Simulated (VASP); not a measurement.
Write the native input for VASP 6.6.1 that does the following.

| Property | Result |
| --- | --- |
| Task | single point |
| Functional | HSE06 |
| Potentials or basis | VASP PAW PBE potentials, release 64 (Pd, O, Se) |
| Cutoff | 520 eV |
| k mesh | 6 × 6 × 1 |
| Occupations | fermi-dirac, width 0.02 eV |
| Spin | no spin polarisation |
| Dipole correction | yes |
| Grid for exact exchange (PRECFOCK) | Normal |
| Further INCAR settings | ALGO = Normal; EDIFF = 1e-06; NBANDS = 18 |
| Share of exact exchange | 0.25 |
| Screening parameter | 0.2079 1/Å |

System: PdSeO, a slab with vacuum.

```xyz
3
Lattice="3.3563 0.0000 0.0000 -1.6781 2.9066 0.0000 0.0000 0.0000 29.3527" Properties=species:S:1:pos:R:3 pbc="T T T"
Pd    0.0000    0.0000    9.1542
O     0.0000    1.9377   10.0609
Se    1.6781    0.9689    7.7848
```

The input as run:

POSCAR

```
PdSeO
1.0
    3.3562791873      0.0000000000      0.0000000000
   -1.6781395936      2.9066230384      0.0000000000
    0.0000000000      0.0000000000     29.3526821848
Pd O Se
1 1 1
Direct
    0.0000000000      0.0000000000      0.3118707902
    0.3333333333      0.6666666667      0.3427601765
    0.6666666667      0.3333333333      0.2652168288
```

INCAR.step1

```
PREC     = Accurate       # precision mode
ENCUT    = 520            # plane-wave cutoff, eV
EDIFF    = 1E-5           # SCF threshold, eV
ISMEAR   = -1             # smearing method
SIGMA    = 0.02           # smearing width, eV
LREAL    = False          # projectors in reciprocal space
LASPH    = True           # aspherical terms in the spheres
NELM     = 60             # most SCF steps
ALGO     = Normal         # electronic algorithm
ISIF     = 2              # what is computed and relaxed
LWAVE    = True           # write WAVECAR
LCHARG   = False          # write CHGCAR
LDIPOL   = True         
IDIPOL   = 3            
DIPOL    = 0.5 0.5 0.307
GGA      = PE             # functional
NBANDS   = 18             # bands
```

INCAR.step2

```
PREC     = Accurate       # precision mode
ENCUT    = 520            # plane-wave cutoff, eV
EDIFF    = 1E-6           # SCF threshold, eV
ISMEAR   = -1             # smearing method
SIGMA    = 0.02           # smearing width, eV
LREAL    = False          # projectors in reciprocal space
LASPH    = True           # aspherical terms in the spheres
NELM     = 60             # most SCF steps
ALGO     = Normal         # electronic algorithm
ISIF     = 2              # what is computed and relaxed
LWAVE    = False          # write WAVECAR
LCHARG   = False          # write CHGCAR
LDIPOL   = True         
IDIPOL   = 3            
DIPOL    = 0.5 0.5 0.307
GGA      = PE             # functional
LHFCALC  = True           # exact exchange
HFSCREEN = 0.2079         # screening, 1/A
PRECFOCK = Normal       
ISTART   = 1            
NBANDS   = 18             # bands
```

KPOINTS

```
Automatic mesh
0
Gamma
  6 6 1
```

Potentials or basis: VASP PAW PBE potentials, release 64 (Pd, O, Se).

Command:

```sh
$ cat potpaw_PBE.64/Pd/POTCAR potpaw_PBE.64/O/POTCAR potpaw_PBE.64/Se/POTCAR > POTCAR
$ cp INCAR.step1 INCAR
$ mpirun -np 1 vasp_std > vasp.out
$ cp INCAR.step2 INCAR
$ mpirun -np 1 vasp_std > vasp.out
```

Results of the run:

```yaml
Largest_force: 0.017 eV/Å
Band_gap_on_the_k_mesh: 1.21 eV (least direct gap 2.17 eV)
```

Caveat: the PAW data sets were made with another functional, which shifts forces and pressure a little.

Run time: 72 min on 1 thread of Intel Xeon 8259CL (shared host), peak memory 0.61 GiB.
